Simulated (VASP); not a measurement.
# Ge in VASP: further runs

The runs below take Ge through single point, with PBE.

All numbers are computed with VASP 6.6.1; they aren't measurements. Logs are shortened: lines on timing, memory, paths and dates and some standing lists are left out, and cuts for length are marked.

### 1 The cell of the first run

The cell holds a slab with vacuum, 2 atoms: a = 3.986 Å, b = 3.986 Å, c = 28.000 Å, α = 90.00°, β = 90.00°, γ = 120.00°.

### 2 Single point, PBE

Contents of INCAR:

```
  PREC = Accurate
  ENCUT = 520
  EDIFF = 1E-7
  ISMEAR = 0
  SIGMA = 0.1
  LREAL = False
  LASPH = True
  NELM = 80
  ALGO = Normal
  ISIF = 2
  LWAVE = False
  LCHARG = True
  LDIPOL = True
  IDIPOL = 3
  DIPOL = 0.5 0.5 0.500
  GGA = PE
  LELF = True
  LVHAR = True
  LVACPOTAV = True
  NBANDS = 21
```

Contents of KPOINTS:

```
regular mesh
0
Gamma
  12 12 1
```

Contents of POSCAR:

```
Ge
1.0
    3.9860000000      0.0000000000      0.0000000000
   -1.9930000000      3.4519772595      0.0000000000
    0.0000000000      0.0000000000     28.0000000000
Ge
2
Direct
    0.3333333333      0.6666666667      0.5181785714
    0.6666666667      0.3333333333      0.4818214286
```

Potentials or basis: VASP PAW PBE potentials, release 64 (Ge_d).

On the command line:

```sh
cat potpaw_PBE.64/Ge_d/POTCAR > POTCAR
mpirun -np 1 vasp_std > vasp.out
```

OUTCAR:

```text
PREC = Accurate
   ENCUT = 520
   EDIFF = 1E-7
   ISMEAR = 0
   LREAL = False
   LASPH = True
   NELM = 80
   ISIF = 2
   GGA = PE

 ion  position               nearest neighbor table
   1  0.333  0.667  0.518-   2 2.52   2 2.52   2 2.52
   2  0.667  0.333  0.482-   1 2.52   1 2.52   1 2.52

  LATTYP: Found a hexagonal cell.
 ALAT       =     3.9860000000
 C/A-ratio  =     7.0245860512

  Lattice vectors:

 A1 = (   3.9860000000,   0.0000000000,   0.0000000000)
 A2 = (  -1.9930000000,   3.4519772595,   0.0000000000)
 A3 = (   0.0000000000,   0.0000000000,  28.0000000000)

Analysis of symmetry for initial positions (statically):
=====================================================================
 Subroutine PRICEL returns:
 Original cell was already a primitive cell.

 Routine SETGRP: Setting up the symmetry group for a
 hexagonal supercell.

 Subroutine GETGRP returns: Found 12 space group operations
 (whereof 12 operations were pure point group operations)
 out of a pool of 24 trial point group operations.

The static configuration has the point symmetry D_3d.

Analysis of symmetry for dynamics (positions and initial velocities):
=====================================================================
 Subroutine PRICEL returns:
 Original cell was already a primitive cell.

 Routine SETGRP: Setting up the symmetry group for a
 hexagonal supercell.

 Subroutine GETGRP returns: Found 12 space group operations
 (whereof 12 operations were pure point group operations)
 out of a pool of 24 trial point group operations.

The dynamic configuration has the point symmetry D_3d.

 Subroutine INISYM returns: Found 12 space group operations
 (whereof 12 operations are pure point group operations),
 and found     1 'primitive' translations

----------------------------------------------------------------------------------------

                                     Primitive cell

  volume of cell :     385.2683

  direct lattice vectors                    reciprocal lattice vectors
     3.986000000  0.000000000  0.000000000     0.250878073  0.144844523  0.000000000
    -1.993000000  3.451977260  0.000000000     0.000000000  0.289689046  0.000000000
     0.000000000  0.000000000 28.000000000     0.000000000  0.000000000  0.035714286

  length of vectors
     3.986000000  3.986000000 28.000000000     0.289689046  0.289689046  0.035714286

  position of ions in fractional coordinates (direct lattice)
     0.333333333  0.666666667  0.518178571
     0.666666667  0.333333333  0.481821429

  ion indices of the primitive-cell ions
   primitive index   ion index
                 1           1
                 2           2

----------------------------------------------------------------------------------------

 KPOINTS: regular mesh

Automatic generation of k-mesh.
 Grid dimensions read from file:
 generate k-points for:   12   12    1

 Generating k-lattice:

  Cartesian coordinates                     Fractional coordinates (reciprocal lattice)
     0.020906506  0.012070377  0.000000000     0.083333333  0.000000000  0.000000000
     0.000000000  0.024140754  0.000000000     0.000000000  0.083333333  0.000000000
     0.000000000  0.000000000  0.035714286     0.000000000  0.000000000  1.000000000

  Length of vectors
     0.024140754  0.024140754  0.035714286

  Shift w.r.t. Gamma in fractional coordinates (k-lattice)
     0.000000000  0.000000000  0.000000000

 Subroutine IBZKPT returns following result:
 ===========================================

 Found     19 irreducible k-points:

 Following reciprocal coordinates:
            Coordinates               Weight
  0.000000  0.000000  0.000000      1.000000
  0.083333  0.000000  0.000000      6.000000
  0.166667  0.000000  0.000000      6.000000
  0.250000  0.000000  0.000000      6.000000
  0.333333  0.000000  0.000000      6.000000
  0.416667  0.000000  0.000000      6.000000
[... 11 lines left out ...]
  0.333333  0.250000  0.000000     12.000000
  0.333333  0.333333  0.000000      2.000000
   k-points           NKPTS =     19   k-points in BZ     NKDIM =     19   number of bands    NBANDS=     21
   number of dos      NEDOS =    301   number of ions     NIONS =      2
   total plane-waves  NPLWV = 189000
   dimension x,y,z NGX =    30 NGY =   30 NGZ =  210
   dimension x,y,z NGXF=    60 NGYF=   60 NGZF=  420
   ions per type =               2
   NGX,Y,Z   is equivalent  to a cutoff of  12.51, 12.51, 12.47 a.u.
   NGXF,Y,Z  is equivalent  to a cutoff of  25.02, 25.02, 24.94 a.u.
 SYSTEM =  unknown system
   PREC   = accura    normal or accurate (medium, high low for compatibility)
   ISTART =      0    job   : 0-new  1-cont  2-samecut
   ICHARG =      2    charge: 1-file 2-atom 10-const
   ISPIN  =      1    spin polarized calculation?
   LNONCOLLINEAR =      F non collinear calculations
   LSORBIT =      F    spin-orbit coupling
   LASPH  =      T    aspherical Exc in radial PAW
   ENCUT  =  520.0 eV  38.22 Ry    6.18 a.u.   7.41  7.41 52.06*2*pi/ulx,y,z
   NELM   =     80;   NELMIN=  2; NELMDL= -5     # of ELM steps
   EDIFF  = 0.1E-06   stopping-criterion for ELM
   LREAL  =      F    real-space projection
   EDIFFG = 0.1E-05   stopping-criterion for IOM
   NSW    =      0    number of steps for IOM
   IBRION =     -1    ionic relax: 0-MD 1-quasi-New 2-CG
   NFREE  =      0    steps in history (QN), initial steepest desc. (CG)
   ISIF   =      2    stress and relaxation
   ISYM   =      2    0-nonsym 1-usesym 2-fastsym
   POTIM  = 0.5000    time-step for ionic-motion
   TEBEG  =    0.0;   TEEND  =   0.0 temperature during run
   PSTRESS=    0.0 pullay stress
   NELECT =      28.0000    total number of electrons
   NUPDOWN=      -1.0000    fix difference up-down
   EMIN   =  10.00;   EMAX   =-10.00  energy-range for DOS
   EFERMI =   0.00;   METHOD = LEGACY
   ISMEAR =     0;   SIGMA  =   0.10  broadening in eV -4-tet -1-fermi 0-gaus
   EFERMI_NEDOS =   21; number of points for ismear=-14 and -15
   IALGO  =     38    algorithm
   IMIX   =      4    mixing-type and parameters
     AMIX     =   0.40;   BMIX     =  1.00
     AMIX_MAG =   1.60;   BMIX_MAG =  1.00
  volume/ion in A,a.u.               =     192.63      1299.96
  Fermi-wavevector in a.u.,A,eV,Ry     =   0.683187  1.291037  6.350449  0.466745
  Thomas-Fermi vector in A             =   1.762478
   LORBIT       =      0    0 simple, 1 ext, 2 COOP (PROOUT), +10 PAW based schemes
   GGA     = PE    functional components
   LHFCALC =     F    Hartree Fock is set to
   AEXX    =    0.0000 exact exchange contribution
   IVDW    =     0    specifies the selected vdW correction
   LEPSILON=     F    determine dielectric tensor
   LRPA    =     F    only Hartree local field effects (RPA)
 non-spin polarized calculation
 Gauss-broadening in eV      SIGMA  =   0.10
  energy-cutoff  :      520.00
  volume of cell :      385.27
 maximum number of plane-waves:     10467
 NGX is ok and might be reduce to    30

 dipolmoment           0.000000      0.000000      0.000000 electrons x Angstroem

 number of electron      28.0000043 magnetization

 dipolmoment           0.000000      0.000000     -0.000000 electrons x Angstroem

 Free energy of the ion-electron system (eV)
  ---------------------------------------------------
  ext. energy  EPLUGINS =         0.00000000
  ---------------------------------------------------
  free energy    TOTEN  =        -7.86216787 eV

  energy without entropy =       -7.85512776  energy(sigma->0) =       -7.85864781

 E-fermi :  -3.1518     XC(G=0):  -1.6971

 val. band max:       -3.4186191992   @ k =   0.0833   0.0833   0.0000
 cond. band min:      -3.1284829804   @ k =   0.3333   0.2500   0.0000
 fundamental gap:      0.2901362188
 Fermi energy:        -3.1517907001

 k-point     1 :       0.0000    0.0000    0.0000
  band No.  band energies     occupation
      1     -27.5696      2.00000
      2     -27.5696      2.00000
      3     -27.5089      2.00000
      4     -27.4950      2.00000
      5     -27.4950      2.00000
      6     -27.4711      2.00000
[... 13 lines left out ...]
     20       1.0038      0.00000
     21       1.3315      0.00000

 k-point     2 :       0.0833    0.0000    0.0000
  band No.  band energies     occupation
      1     -27.5698      2.00000
      2     -27.5693      2.00000
      3     -27.5050      2.00000
      4     -27.4981      2.00000
      5     -27.4928      2.00000
      6     -27.4674      2.00000
[... 13 lines left out ...]
     20       1.1877      0.00000
     21       1.4309      0.00000

 k-point     3 :       0.1667    0.0000    0.0000
  band No.  band energies     occupation
      1     -27.5694      2.00000
      2     -27.5683      2.00000
      3     -27.5068      2.00000
      4     -27.4924      2.00000
      5     -27.4868      2.00000
      6     -27.4596      2.00000
[... 13 lines left out ...]
     20       1.7393      0.00000
     21       1.7860      0.00000

 k-point     4 :       0.2500    0.0000    0.0000
  band No.  band energies     occupation
      1     -27.5669      2.00000
      2     -27.5667      2.00000
      3     -27.5146      2.00000
      4     -27.4783      2.00000
      5     -27.4778      2.00000
      6     -27.4504      2.00000
[... 13 lines left out ...]
     20       2.3050      0.00000
     21       2.3386      0.00000

 k-point     5 :       0.3333    0.0000    0.0000
  band No.  band energies     occupation
      1     -27.5650      2.00000
      2     -27.5620      2.00000
      3     -27.5221      2.00000
      4     -27.4673      2.00000
      5     -27.4654      2.00000
      6     -27.4401      2.00000
[... 13 lines left out ...]
     20       2.7477      0.00000
     21       2.8262      0.00000
[... 262 lines left out ...]
     20       4.1174      0.00000
     21       4.2332      0.00000

 k-point    17 :       0.2500    0.2500    0.0000
  band No.  band energies     occupation
      1     -27.5641      2.00000
      2     -27.5557      2.00000
      3     -27.5314      2.00000
      4     -27.4550      2.00000
      5     -27.4401      2.00000
      6     -27.4315      2.00000
[... 13 lines left out ...]
     20       3.1927      0.00000
     21       3.4759      0.00000

 k-point    18 :       0.3333    0.2500    0.0000
  band No.  band energies     occupation
      1     -27.5633      2.00000
      2     -27.5505      2.00000
      3     -27.5386      2.00000
      4     -27.4446      2.00000
      5     -27.4388      2.00000
      6     -27.4177      2.00000
[... 13 lines left out ...]
     20       4.0235      0.00000
     21       4.2848      0.00000

 k-point    19 :       0.3333    0.3333    0.0000
  band No.  band energies     occupation
      1     -27.5629      2.00000
      2     -27.5451      2.00000
      3     -27.5451      2.00000
      4     -27.4403      2.00000
      5     -27.4375      2.00000
      6     -27.4086      2.00000
[... 13 lines left out ...]
     20       4.2086      0.00000
     21       4.2086      0.00000

------------------------ aborting loop because EDIFF is reached ----------------------------------------

 vacuum level on the upper side and lower side of the slab       (xc-potential included)        -0.091        -0.091

  FORCE on cell =-STRESS in cart. coord.  units (eV):
  Direction    XX          YY          ZZ          XY          YZ          ZX
  --------------------------------------------------------------------------------------
  -------------------------------------------------------------------------------------
  Total       -0.3635686     -0.3635686     -1.2182776      0.0000000      0.0000000      0.0000000
  in kB       -1.5119369     -1.5119369     -5.0663314      0.0000000      0.0000000      0.0000000
  external PRESSURE =      -2.6967351 kB  Pullay stress =       0.0000000 kB

 VOLUME and BASIS-vectors are now :
 -----------------------------------------------------------------------------
  energy-cutoff  :      520.00
  volume of cell :      385.27
      direct lattice vectors                 reciprocal lattice vectors
     3.986000000  0.000000000  0.000000000     0.250878073  0.144844523  0.000000000
    -1.993000000  3.451977260  0.000000000     0.000000000  0.289689046  0.000000000
     0.000000000  0.000000000 28.000000000     0.000000000  0.000000000  0.035714286

 POSITION                                       TOTAL-FORCE (eV/Angst)
 -----------------------------------------------------------------------------------
     -0.00000      2.30132     14.50900        -0.000000      0.000000     -1.188127
      1.99300      1.15066     13.49100         0.000000     -0.000000      1.188127
 -----------------------------------------------------------------------------------
    total drift:                                0.000000      0.000000     -0.000000

  FREE ENERGIE OF THE ION-ELECTRON SYSTEM (eV)
  ---------------------------------------------------
  free  energy   TOTEN  =        -7.8621678687 eV

  energy  without entropy=       -7.8551277558  energy(sigma->0) =       -7.85864781

 vacuum level on the upper side and lower side of the slab         1.035         1.035
```

It took 3.1 min on 1 thread of Intel Xeon Platinum 8375C at 2.90GHz (Ice Lake), shared host; peak memory 0.5 GiB.

What came out:

| Quantity | Value |
| --- | --- |
| Free energy | -7.8622 eV |
| Largest force | 1.188 eV/Å |
| Band gap on the k mesh | zero (bands 14 and 15 overlap by 0.68 eV) |
| Work function of the upper face | 4.19 eV |
| Work function of the lower face | 4.19 eV |

Forces in eV/Å, atoms in the order of the input:
```
Ge   0.000  0.000 -1.188
Ge   0.000  0.000  1.188
```

### 3 Single point, PBE

This run uses another cell than the first one.

Contents of INCAR:

```
SYSTEM = Ge
  ALGO = Normal
  DIPOL = 0.5 0.5 0.500
  EDIFF = 1E-6
  ENCUT = 520
  GGA = PE
  IDIPOL = 3
  ISIF = 2
  ISMEAR = 0
  LASPH = .TRUE.
  LCHARG = .TRUE.
  LDIPOL = .TRUE.
  LELF = .TRUE.
  LREAL = .FALSE.
  LVACPOTAV = .TRUE.
  LVHAR = .TRUE.
  LWAVE = .FALSE.
  NBANDS = 21
  NELM = 100
  PREC = Accurate
  SIGMA = 0.1
```

Contents of KPOINTS:

```
k-points
0
G
  12 12 1
  0 0 0
```

Contents of POSCAR:

```
Ge
1.0
    4.0510000000      0.0000000000      0.0000000000
   -2.0255000000      3.5082689107      0.0000000000
    0.0000000000      0.0000000000     28.0000000000
Ge
2
Direct
    0.3333333333      0.6666666667      0.5051964286
    0.6666666667      0.3333333333      0.4948035714
```

Potentials or basis: VASP PAW PBE potentials, release 64 (Ge_d).

On the command line:

```sh
cat potpaw_PBE.64/Ge_d/POTCAR > POTCAR
mpirun -np 1 vasp_std > vasp.out
```

Wall time 2.8 min (1 thread of Intel Xeon Platinum 8375C at 2.90GHz (Ice Lake), shared host); peak memory 0.51 GiB.

It converged, with:

```yaml
Free_energy: -7.9139 eV
Largest_force: 0.580 eV/Å
Band_gap_on_the_k_mesh: zero (bands 14 and 15 overlap by 0.81 eV)
Work_function_of_the_upper_face: 4.44 eV
Work_function_of_the_lower_face: 4.44 eV
```

Forces on the atoms (eV/Å):
```
Ge   0.000  0.000  0.580
Ge   0.000  0.000 -0.580
```

Levels at points of the mesh, in eV from the Fermi level:
| k point | band 10 | band 11 | band 12 | band 13 | band 14 | band 15 | band 16 | band 17 | band 18 | band 19 |
| --- | --- | --- | --- | --- | --- | --- | --- | --- | --- | --- |
| (0.00, 0.00, 0.00) | -24.85 | -12.02 | -3.12 | -1.42 | -1.42 | -0.76 | 2.95 | 3.32 | 3.32 | 4.18 |
| (0.50, 0.00, 0.00) | -24.75 | -9.98 | -8.13 | -2.95 | -1.01 | 0.67 | 0.84 | 5.83 | 6.29 | 6.79 |

### 4 Single point, PBE

This run uses another cell than the first one.

Contents of INCAR:

```
SYSTEM = Ge
  PREC = Accurate
  ENCUT = 520
  EDIFF = 1E-6
  ISMEAR = 0
  SIGMA = 0.1
  LREAL = .False.
  LASPH = .True.
  NELM = 80
  ALGO = Normal
  ISIF = 2
  LWAVE = .False.
  LCHARG = .False.
  LDIPOL = .True.
  IDIPOL = 3
  DIPOL = 0.5 0.5 0.500
  GGA = PE
  NBANDS = 21
```

Contents of KPOINTS:

```
Automatic mesh
0
Gamma
  12 12 1
  0 0 0
```

Contents of POSCAR:

```
Ge
1.0
    4.0510000000      0.0000000000      0.0000000000
   -2.0255000000      3.5082689107      0.0000000000
    0.0000000000      0.0000000000     28.0000000000
Ge
2
Direct
    0.3333333333      0.6666666667      0.5103928571
    0.6666666667      0.3333333333      0.4896071429
```

On the command line:

```sh
cat potpaw_PBE.64/Ge_d/POTCAR > POTCAR
mpirun -np 1 vasp_std > vasp.out
```

It took 2.5 min on 1 thread of Intel Xeon Platinum 8375C at 2.90GHz (Ice Lake), shared host; peak memory 0.51 GiB.

The run converged. Its results:

| Quantity | Value |
| --- | --- |
| Free energy | -8.0630 eV |
| Largest force | 0.307 eV/Å |
| Band gap on the k mesh | zero (filled and empty bands touch) |

Forces in eV/Å, atoms in the order of the input:
```
Ge   0.000  0.000  0.307
Ge   0.000  0.000 -0.307
```

Levels at points of the mesh, in eV from the Fermi level:
| k point | band 10 | band 11 | band 12 | band 13 | band 14 | band 15 | band 16 | band 17 | band 18 | band 19 |
| --- | --- | --- | --- | --- | --- | --- | --- | --- | --- | --- |
| (0.00, 0.00, 0.00) | -24.43 | -11.49 | -3.41 | -0.78 | -0.78 | 0.07 | 2.49 | 3.68 | 3.68 | 4.22 |
| (0.50, 0.00, 0.00) | -24.36 | -9.47 | -7.62 | -2.30 | -1.13 | 0.73 | 1.33 | 5.56 | 6.32 | 6.96 |

### 5 Summary

| cell | gap on the mesh (eV) | largest force (eV/Å) | work function (eV) |
| --- | --- | --- | --- |
| a = 3.986, b = 3.986, c = 28.000 Å, angles 90.0, 90.0, 120.0°, 2 atoms, atomic positions A | none | 1.19 | 4.19 |
| a = 4.051, b = 4.051, c = 28.000 Å, angles 90.0, 90.0, 120.0°, 2 atoms, atomic positions B | none | 0.58 | 4.44 |
| a = 4.051, b = 4.051, c = 28.000 Å, angles 90.0, 90.0, 120.0°, 2 atoms, atomic positions C | none | 0.31 | - |

Alike in all rows: task single point; level PBE; potentials or basis VASP PAW PBE potentials, release 64 (Ge_d); no spin polarisation; k mesh 12 × 12 × 1; cutoff (eV) 520; smearing gaussian 0.1 eV.

Absolute energies hang on the potentials; compare differences alone.

The gap in the log of VASP goes by the Fermi energy; the results here count the filled bands.